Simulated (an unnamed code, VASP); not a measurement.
## One calculation of LaW3F, two programs

File INCAR:

```
ALGO = Normal ; EDIFF = 1E-7
EDIFFG = -0.04 ; ENCUT = 600
GGA = PE ; IBRION = 2
ISIF = 3 ; ISMEAR = 0
LASPH = True ; LCHARG = False
LREAL = False ; LWAVE = False
NELM = 80 ; NSW = 90
PREC = Accurate ; SIGMA = 0.1
```

File KPOINTS:

```
k-points
0
Gamma
  4 4 4
```

The input POSCAR:

```
LaW3F
1.0
    4.5559706800      0.0000000000      0.0000000000
    0.0000000000      4.5559706800      0.0000000000
    0.0000000000      0.0000000000      4.5559706800
La W F
1 3 1
Direct
    0.0000000000      0.0000000000      0.0000000000
    0.5000000000      0.0000000000      0.0000000000
    0.0000000000      0.5000000000      0.0000000000
    0.0000000000      0.0000000000      0.5000000000
    0.5000000000      0.5000000000      0.5000000000
```

Input for the unnamed code:

```yaml
crystal:
  lattice:
    - [4.55597068, 0.0, 0.0]
    - [0.0, 4.55597068, 0.0]
    - [0.0, 0.0, 4.55597068]
  atoms:
    - { symbol: La, position: [0.0, 0.0, 0.0] }
    - { symbol: W, position: [0.5, 0.0, 0.0] }
    - { symbol: W, position: [0.0, 0.5, 0.0] }
    - { symbol: W, position: [0.0, 0.0, 0.5] }
    - { symbol: F, position: [0.5, 0.5, 0.5] }
basis:
  ecutwfc: 420
kpoints:
  mp_grid: { grid: [4, 4, 4] }
hamiltonian:
  xc: pbe
scf:
  occupations: { method: gaussian, width: 0.1 }
  lower_state_search: "off"
output:
  forces: true
  stress: true
  eigenvalues: true
relax:
  adjacent_minimum: "off"
  f_tol: 0.04
  max_steps: 70
  cell: { stress_tol: 0.4 }
```

Alike in both runs: task relaxation of cell and atoms; functional PBE; k mesh 4 × 4 × 4; occupations gaussian, width 0.1 eV; no spin polarisation.

|  | VASP | unnamed code |
| --- | --- | --- |
| version | VASP 6.6.1 | unnamed code |
| potentials or method | VASP PAW PBE potentials, release 64 (La, W_sv, F), cutoff 600 eV | scalar-relativistic, plane waves, PAW |
| valence electrons in the cell | 60 | 60 |

|  | VASP | unnamed code | unnamed code less VASP |
| --- | --- | --- | --- |
| gap on the k mesh at the Fermi level, each at its own relaxed structure (eV) | none | none | - |
| relaxed volume (Å³/atom) | 23.24 | 23.07 | -0.172 |
| relaxed cell length with the largest relative difference (Å) | 4.880 | 4.868 | -0.0120 |

A gap of «none» marks a metal or a gap that the smearing closes.

Neither program's run includes spin-orbit coupling. Noted on VASP's run: the volume moved by over 15 %.

How long it took:

- unnamed code: 18 s of wall time on 1 thread of an Arm Neoverse V2, started by `dft run input.yaml --threads 1 --pin off --max-ram 2048MiB --backend cpu --events-out ev --progress --plain --runs-dir out`.

Each run was timed once on a host shared with other jobs, which can slow it. The unnamed code's time covers its whole relaxation, of 7 steps. The unnamed code was a development build.
